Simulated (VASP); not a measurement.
# SiO2 (P3_121) in VASP: relaxation of cell and atoms with PBE

Aim: the relaxation of cell and atoms of SiO2 with PBE.

All numbers are computed with VASP 6.6.1; they aren't measurements. Logs are shortened: lines on timing, memory, paths and dates and some standing lists are left out, and cuts for length are marked.

## 1. The cell of the first run

It takes space group P3_121 (No. 152, trigonal). The conventional cell has a = 5.021 Å, b = 5.021 Å, c = 5.510 Å, α = 90.00°, β = 90.00°, γ = 120.00°. Si (site symmetry 2) has 4 O at 1.63 Å within 2.2 Å. O (site symmetry 1) has 2 Si at 1.63 Å within 2.2 Å.

## 2. Relaxation of cell and atoms, PBE

File INCAR:

```
ALGO = Normal
EDIFF = 1E-7
EDIFFG = -0.001
ENCUT = 600
GGA = PE
GGA_COMPAT = False
IBRION = 2
ISIF = 3
ISMEAR = 0
LASPH = True
LCHARG = False
LREAL = False
LWAVE = False
NELM = 120
NELMIN = 4
NSW = 80
PREC = Accurate
SIGMA = 0.01
```

File KPOINTS:

```
k-points
0
Gamma
  6 6 4
```

File POSCAR:

```
SiO2
1.0
    5.0207644386      0.0000000000      0.0000000000
   -2.5103822193      4.3481095502      0.0000000000
    0.0000000000      0.0000000000      5.5097063851
Si O
3 6
Direct
    0.4765748957      0.0000000000      0.3333333333
    0.0000000000      0.4765748957      0.6666666667
    0.5234251043      0.5234251043      0.0000000000
    0.4144876297      0.2556608760      0.2053388763
    0.7443391240      0.1588267537      0.5386722097
    0.8411732463      0.5855123703      0.8720055430
    0.2556608760      0.4144876297      0.7946611237
    0.1588267537      0.7443391240      0.4613277903
    0.5855123703      0.8411732463      0.1279944570
```

Potentials or basis: VASP PAW PBE potentials, release 64 (Si, O).

Started as:

```console
cat potpaw_PBE.64/Si/POTCAR potpaw_PBE.64/O/POTCAR > POTCAR
mpirun -np 1 vasp_std > vasp.out
```

OUTCAR:

```text
EDIFF = 1E-7
   EDIFFG = -0.001
   ENCUT = 600
   GGA = PE
   IBRION = 2
   ISIF = 3
   ISMEAR = 0
   LASPH = True
   LREAL = False
   NELM = 120
   NELMIN = 4
   NSW = 80
   PREC = Accurate

 ion  position               nearest neighbor table
   1  0.477  0.000  0.333-   4 1.63   8 1.63   9 1.63   5 1.63   3 3.12   3 3.12   2 3.12   2 3.12

   2  0.000  0.477  0.667-   5 1.63   7 1.63   6 1.63   8 1.63   3 3.12   3 3.12   1 3.12   1 3.12

   3  0.523  0.523  0.000-   9 1.63   6 1.63   4 1.63   7 1.63   1 3.12   1 3.12   2 3.12   2 3.12

   4  0.414  0.256  0.205-   1 1.63   3 1.63
   5  0.744  0.159  0.539-   2 1.63   1 1.63
   6  0.841  0.586  0.872-   3 1.63   2 1.63
   7  0.256  0.414  0.795-   2 1.63   3 1.63
   8  0.159  0.744  0.461-   1 1.63   2 1.63
   9  0.586  0.841  0.128-   3 1.63   1 1.63

  LATTYP: Found a hexagonal cell.
 ALAT       =     5.0207644386
 C/A-ratio  =     1.0973839646

  Lattice vectors:

 A1 = (   5.0207644386,   0.0000000000,   0.0000000000)
 A2 = (  -2.5103822193,   4.3481095502,   0.0000000000)
 A3 = (   0.0000000000,   0.0000000000,   5.5097063851)

Analysis of symmetry for initial positions (statically):
=====================================================================
 Subroutine PRICEL returns:
 Original cell was already a primitive cell.

 Routine SETGRP: Setting up the symmetry group for a
 hexagonal supercell.

 Subroutine GETGRP returns: Found  6 space group operations
 (whereof  2 operations were pure point group operations)
 out of a pool of 24 trial point group operations.

The static configuration has the point symmetry C_2 .
 The point group associated with its full space group is D_3 .

Analysis of symmetry for dynamics (positions and initial velocities):
=====================================================================
 Subroutine PRICEL returns:
 Original cell was already a primitive cell.

 Routine SETGRP: Setting up the symmetry group for a
 hexagonal supercell.

 Subroutine GETGRP returns: Found  6 space group operations
 (whereof  2 operations were pure point group operations)
 out of a pool of 24 trial point group operations.

The dynamic configuration has the point symmetry C_2 .
 The point group associated with its full space group is D_3 .

 Subroutine INISYM returns: Found  6 space group operations
 (whereof  2 operations are pure point group operations),
 and found     1 'primitive' translations

----------------------------------------------------------------------------------------

                                     Primitive cell

  volume of cell :     120.2815

  direct lattice vectors                    reciprocal lattice vectors
     5.020764439  0.000000000  0.000000000     0.199172857  0.114992503  0.000000000
    -2.510382219  4.348109550  0.000000000     0.000000000  0.229985006  0.000000000
     0.000000000  0.000000000  5.509706385     0.000000000  0.000000000  0.181497875

  length of vectors
     5.020764439  5.020764439  5.509706385     0.229985006  0.229985006  0.181497875

  position of ions in fractional coordinates (direct lattice)
     0.476574896  0.000000000  0.333333333
     0.000000000  0.476574896  0.666666667
     0.523425104  0.523425104  0.000000000
     0.414487630  0.255660876  0.205338876
     0.744339124  0.158826754  0.538672210
     0.841173246  0.585512370  0.872005543
     0.255660876  0.414487630  0.794661124
     0.158826754  0.744339124  0.461327790
     0.585512370  0.841173246  0.127994457

  ion indices of the primitive-cell ions
   primitive index   ion index
                 1           1
                 2           2
                 3           3
                 4           4
                 5           5
                 6           6
                 7           7
                 8           8
                 9           9

----------------------------------------------------------------------------------------

 KPOINTS: k-points

Automatic generation of k-mesh.
 Grid dimensions read from file:
 generate k-points for:    6    6    4

 Generating k-lattice:

  Cartesian coordinates                     Fractional coordinates (reciprocal lattice)
     0.033195476  0.019165417  0.000000000     0.166666667  0.000000000  0.000000000
     0.000000000  0.038330834  0.000000000     0.000000000  0.166666667  0.000000000
     0.000000000  0.000000000  0.045374469     0.000000000  0.000000000  0.250000000

  Length of vectors
     0.038330834  0.038330834  0.045374469

  Shift w.r.t. Gamma in fractional coordinates (k-lattice)
     0.000000000  0.000000000  0.000000000

 Subroutine IBZKPT returns following result:
 ===========================================

 Found     24 irreducible k-points:

 Following reciprocal coordinates:
            Coordinates               Weight
  0.000000  0.000000  0.000000      1.000000
  0.166667 -0.000000  0.000000      6.000000
  0.333333 -0.000000  0.000000      6.000000
  0.500000  0.000000  0.000000      3.000000
  0.166667  0.166667  0.000000      6.000000
  0.333333  0.166667  0.000000     12.000000
[... 16 lines left out ...]
  0.333333  0.166667  0.500000     12.000000
  0.333333  0.333333  0.500000      2.000000
   k-points           NKPTS =     24   k-points in BZ     NKDIM =     24   number of bands    NBANDS=     29
   number of dos      NEDOS =    301   number of ions     NIONS =      9
   total plane-waves  NPLWV =  76800
   dimension x,y,z NGX =    40 NGY =   40 NGZ =   48
   dimension x,y,z NGXF=    80 NGYF=   80 NGZF=   96
   ions per type =               3   6
   NGX,Y,Z   is equivalent  to a cutoff of  13.24, 13.24, 14.48 a.u.
   NGXF,Y,Z  is equivalent  to a cutoff of  26.49, 26.49, 28.97 a.u.
 SYSTEM =  unknown system
   PREC   = accura    normal or accurate (medium, high low for compatibility)
   ISTART =      0    job   : 0-new  1-cont  2-samecut
   ICHARG =      2    charge: 1-file 2-atom 10-const
   ISPIN  =      1    spin polarized calculation?
   LNONCOLLINEAR =      F non collinear calculations
   LSORBIT =      F    spin-orbit coupling
   LASPH  =      T    aspherical Exc in radial PAW
   ENCUT  =  600.0 eV  44.10 Ry    6.64 a.u.  10.03 10.03 11.00*2*pi/ulx,y,z
   NELM   =    120;   NELMIN=  4; NELMDL= -5     # of ELM steps
   EDIFF  = 0.1E-06   stopping-criterion for ELM
   LREAL  =      F    real-space projection
   EDIFFG = -.1E-02   stopping-criterion for IOM
   NSW    =     80    number of steps for IOM
   IBRION =      2    ionic relax: 0-MD 1-quasi-New 2-CG
   NFREE  =      1    steps in history (QN), initial steepest desc. (CG)
   ISIF   =      3    stress and relaxation
   ISYM   =      2    0-nonsym 1-usesym 2-fastsym
   POTIM  = 0.5000    time-step for ionic-motion
   TEBEG  =    0.0;   TEEND  =   0.0 temperature during run
   PSTRESS=    0.0 pullay stress
   NELECT =      48.0000    total number of electrons
   NUPDOWN=      -1.0000    fix difference up-down
   EMIN   =  10.00;   EMAX   =-10.00  energy-range for DOS
   EFERMI =   0.00;   METHOD = LEGACY
   ISMEAR =     0;   SIGMA  =   0.01  broadening in eV -4-tet -1-fermi 0-gaus
   EFERMI_NEDOS =   21; number of points for ismear=-14 and -15
   IALGO  =     38    algorithm
   IMIX   =      4    mixing-type and parameters
     AMIX     =   0.40;   BMIX     =  1.00
     AMIX_MAG =   1.60;   BMIX_MAG =  1.00
  volume/ion in A,a.u.               =      13.36        90.19
  Fermi-wavevector in a.u.,A,eV,Ry     =   1.205283  2.277654 19.765276  1.452707
  Thomas-Fermi vector in A             =   2.340984
   LORBIT       =      0    0 simple, 1 ext, 2 COOP (PROOUT), +10 PAW based schemes
   GGA     = PE    functional components
   LHFCALC =     F    Hartree Fock is set to
   AEXX    =    0.0000 exact exchange contribution
   IVDW    =     0    specifies the selected vdW correction
   LEPSILON=     F    determine dielectric tensor
   LRPA    =     F    only Hartree local field effects (RPA)
 conjugate gradient relaxation of ions
 non-spin polarized calculation
 Gauss-broadening in eV      SIGMA  =   0.01
  energy-cutoff  :      600.00
  volume of cell :      120.28
 maximum number of plane-waves:      4044
   NGX = 21   NGY = 21   NGZ = 23

--------------------------------------- Ionic step        1  -------------------------------------------

 number of electron      47.9999997 magnetization

 Free energy of the ion-electron system (eV)
  ---------------------------------------------------
  ext. energy  EPLUGINS =         0.00000000
  ---------------------------------------------------
  free energy    TOTEN  =       -71.16851006 eV

  energy without entropy =      -71.16851006  energy(sigma->0) =      -71.16851006

------------------------ aborting loop because EDIFF is reached ----------------------------------------

  FORCE on cell =-STRESS in cart. coord.  units (eV):
  Direction    XX          YY          ZZ          XY          YZ          ZX
  --------------------------------------------------------------------------------------
  -------------------------------------------------------------------------------------
  Total       -0.1085049     -0.1085049     -0.0900721      0.0000000      0.0000000      0.0000000
  in kB       -1.4453100     -1.4453100     -1.1997810      0.0000000      0.0000000      0.0000000
  external PRESSURE =      -1.3634670 kB  Pullay stress =       0.0000000 kB
[... 110 lines left out ...]
  FREE ENERGIE OF THE ION-ELECTRON SYSTEM (eV)
  ---------------------------------------------------
  free  energy   TOTEN  =       -71.1685647441 eV

  energy  without entropy=      -71.1685647441  energy(sigma->0) =      -71.16856474

[... ionic steps 4 to 24 ...]

--------------------------------------- Ionic step       25  -------------------------------------------

 number of electron      47.9999992 magnetization

------------------------ aborting loop because EDIFF is reached ----------------------------------------

  FORCE on cell =-STRESS in cart. coord.  units (eV):
  Direction    XX          YY          ZZ          XY          YZ          ZX
  --------------------------------------------------------------------------------------
  -------------------------------------------------------------------------------------
  Total        0.0033047      0.0033047      0.0086009     -0.0000000     -0.0000000      0.0000000
  in kB        0.0440973      0.0440973      0.1147680     -0.0000000     -0.0000000      0.0000000
  external PRESSURE =       0.0676542 kB  Pullay stress =       0.0000000 kB
[... 71 lines left out ...]
  energy  without entropy=      -71.1686114683  energy(sigma->0) =      -71.16861147

--------------------------------------- Ionic step       27  -------------------------------------------

 number of electron      47.9999992 magnetization

 Free energy of the ion-electron system (eV)
  ---------------------------------------------------
  ext. energy  EPLUGINS =         0.00000000
  ---------------------------------------------------
  free energy    TOTEN  =       -71.16861167 eV

  energy without entropy =      -71.16861167  energy(sigma->0) =      -71.16861167

 E-fermi :   0.6982     XC(G=0):  -8.9057

 val. band max:        0.6428894740   @ k =   0.3333   0.3333   0.0000
 cond. band min:       6.3343661880   @ k =   0.0000   0.0000   0.0000
 fundamental gap:      5.6914767141
 Fermi energy:         0.6982030881

 k-point     1 :       0.0000    0.0000    0.0000
  band No.  band energies     occupation
      1     -18.6046      2.00000
      2     -17.1637      2.00000
      3     -17.1637      2.00000
      4     -16.5652      2.00000
      5     -16.5267      2.00000
      6     -16.5267      2.00000
[... 793 lines left out ...]
  FREE ENERGIE OF THE ION-ELECTRON SYSTEM (eV)
  ---------------------------------------------------
  free  energy   TOTEN  =       -71.1686116686 eV

  energy  without entropy=      -71.1686116686  energy(sigma->0) =      -71.16861167

 reached required accuracy - stopping structural energy minimisation
```

It took 20 min on 1 thread of Oxide Virtual Turin-like, shared host; peak memory 0.27 GiB.

What came out:

```
Free energy                           : -71.1686 eV
Relaxed volume                        : 13.34 Å³/atom
Relaxed cell                          : a = 5.017 Å, b = 5.017 Å, c = 5.508 Å, α = 90.00°, β = 90.00°, γ = 120.00°
Space group after relaxing (to 0.1 Å) : P3_121 (No. 152)
Energy gained by relaxing             : 0.0 meV/atom
Ionic steps                           : 27
Pressure after relaxing               : 0.0 GPa
Band gap on the k mesh                : 5.69 eV (least direct gap 6.02 eV)
```

The path:
```csv
step,energy change (eV),largest force (eV/Å),pressure (GPa),volume (Å³)
1,0.0000,0.0128,-0.14,120.28
2,0.0000,0.0135,0.20,120.08
3,-0.0001,0.0064,0.02,120.19
4,-0.0001,0.0064,0.02,120.19
5,-0.0001,0.0073,0.01,120.20
6,-0.0001,0.0090,0.01,120.21
7,-0.0001,0.0020,0.00,120.22
8,-0.0001,0.0020,0.00,120.22
9,-0.0001,0.0019,0.00,120.22
10,-0.0001,0.0018,0.00,120.21
11,-0.0001,0.0016,0.00,120.21
12,-0.0001,0.0019,0.00,120.20
13,-0.0001,0.0017,0.00,120.19
14,-0.0001,0.0013,-0.01,120.18
15,-0.0001,0.0012,-0.01,120.16
16,-0.0001,0.0038,-0.02,120.11
17,-0.0001,0.0034,-0.01,120.10
18,-0.0001,0.0031,0.01,120.07
19,-0.0001,0.0031,0.01,120.08
20,-0.0001,0.0026,0.01,120.08
21,-0.0001,0.0026,0.01,120.07
22,-0.0001,0.0070,0.02,120.06
23,-0.0001,0.0038,0.01,120.07
24,-0.0001,0.0032,0.01,120.07
25,-0.0001,0.0017,0.01,120.07
26,-0.0001,0.0017,0.00,120.07
27,-0.0001,0.0008,0.00,120.07
```

Final structure:
```
Si O
1.0
     5.01707    0.00000    0.00000
    -2.50853    4.34491    0.00000
     0.00000    0.00000    5.50812
Si O
3 6
Direct
  0.47607 0.00000 0.33333
  0.00000 0.47607 0.66667
  0.52393 0.52393 0.00000
  0.41460 0.25643 0.20577
  0.74357 0.15817 0.53910
  0.84183 0.58540 0.87244
  0.25643 0.41460 0.79423
  0.15817 0.74357 0.46090
  0.58540 0.84183 0.12757
```
